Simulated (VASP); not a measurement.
Here is a VASP 6.6.1 calculation.

File INCAR:

```
PREC = Accurate ; ENCUT = 500
EDIFF = 1E-7 ; ISMEAR = 0
SIGMA = 0.1 ; LREAL = F
LASPH = T ; NELM = 200
ALGO = Normal ; ISIF = 3
LWAVE = F ; LCHARG = F
LNONCOLLINEAR = T ; MAGMOM = 0 0 0
LORBIT = 11 ; LSORBIT = T
GGA_COMPAT = F ; LORBMOM = T
GGA = PS ; IVDW = 13
IBRION = 2 ; NSW = 60
EDIFFG = -0.02 ; NELMIN = 4
```

Contents of KPOINTS:

```
Automatic mesh
0
Gamma
  10 10 10
  0.5 0.5 0.5
```

File POSCAR:

```
Tl
1.0
   -1.9559951735      1.9559951735      1.9559951735
    1.9559951735     -1.9559951735      1.9559951735
    1.9559951735      1.9559951735     -1.9559951735
Tl
1
Direct
    0.0000000000      0.0000000000      0.0000000000
```

Potentials or basis: VASP PAW PBE potentials, release 64 (Tl_d).

Launch:

```console
$ cat potpaw_PBE.64/Tl_d/POTCAR > POTCAR
$ mpirun -np 1 vasp_ncl > vasp.out
```

What does it give for the space group after relaxing (to 0.1 Å)?

Im-3m (No. 229).

What does it give for the net moment?

0.00 μB per cell.

Estimate the relaxed volume.

27.29 Å³/atom.

Predict the dispersion energy per atom.

-0.229 eV.

Final structure:
```
Tl
1.0
    -1.89655    1.89655    1.89655
     1.89655   -1.89655    1.89655
     1.89655    1.89655   -1.89655
Tl
1
Cartesian
  0.0000 0.0000 0.0000
```

Caveat: the PAW data sets were made with another functional, which shifts forces and pressure a little.

Run time: a run of the PBEsol+D4 cell relaxation with spin-orbit coupling behind this took 72 s (wall time) on one MPI rank of AMD EPYC 9R45 (Zen 5). The host was shared, so the time is rough.
